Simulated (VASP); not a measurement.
A run of VASP 6.6.1 is set up as follows.

File INCAR:

```
PREC     = Accurate       # precision mode
ENCUT    = 400            # plane-wave cutoff, eV
EDIFF    = 1E-6           # SCF threshold, eV
ISMEAR   = 0              # smearing method
SIGMA    = 0.02           # smearing width, eV
LREAL    = F              # projectors in reciprocal space
LASPH    = T              # aspherical terms in the spheres
NELM     = 120            # most SCF steps
ALGO     = Normal         # electronic algorithm
ISIF     = 2              # what is computed and relaxed
LWAVE    = F              # write WAVECAR
LCHARG   = F              # write CHGCAR
LDIPOL   = T            
IDIPOL   = 3            
DIPOL    = 0.5 0.5 0.500
GGA      = PE             # functional
IVDW     = 12             # dispersion correction
NBANDS   = 16             # bands
GGA_COMPAT= F            
NELMDL   = -8
```

File KPOINTS:

```
Automatic mesh
0
Gamma
  9 9 1
```

POSCAR

```
ZnSe
1.0
    3.9410000000      0.0000000000      0.0000000000
   -1.9705000000      3.4130061163      0.0000000000
    0.0000000000      0.0000000000     28.0000000000
Zn Se
1 1
Direct
    0.3333333333      0.6666666667      0.5178571429
    0.6666666667      0.3333333333      0.4821428571
```

Potentials or basis: VASP PAW PBE potentials, release 64 (Zn, Se).

Run with:

```sh
$ cat potpaw_PBE.64/Zn/POTCAR potpaw_PBE.64/Se/POTCAR > POTCAR
$ mpirun -np 1 vasp_std > vasp.out
```

**Question.** What does it give for the largest force?

**Answer.** 1.558 eV/Å.

**Question.** Estimate the dispersion energy per atom.

**Answer.** -0.143 eV.

**Question.** Estimate the band gap on the k mesh.

**Answer.** 1.36 eV.

Forces on the atoms (eV/Å):
```
Zn   0.000  0.000 -1.558
Se   0.000  0.000  1.558
```

The PBE+D3(BJ) single point behind this (2 atoms in its input) took 2.8 min of wall time on one MPI rank of Intel Xeon (Emerald Rapids). The host was shared, so the time is rough.
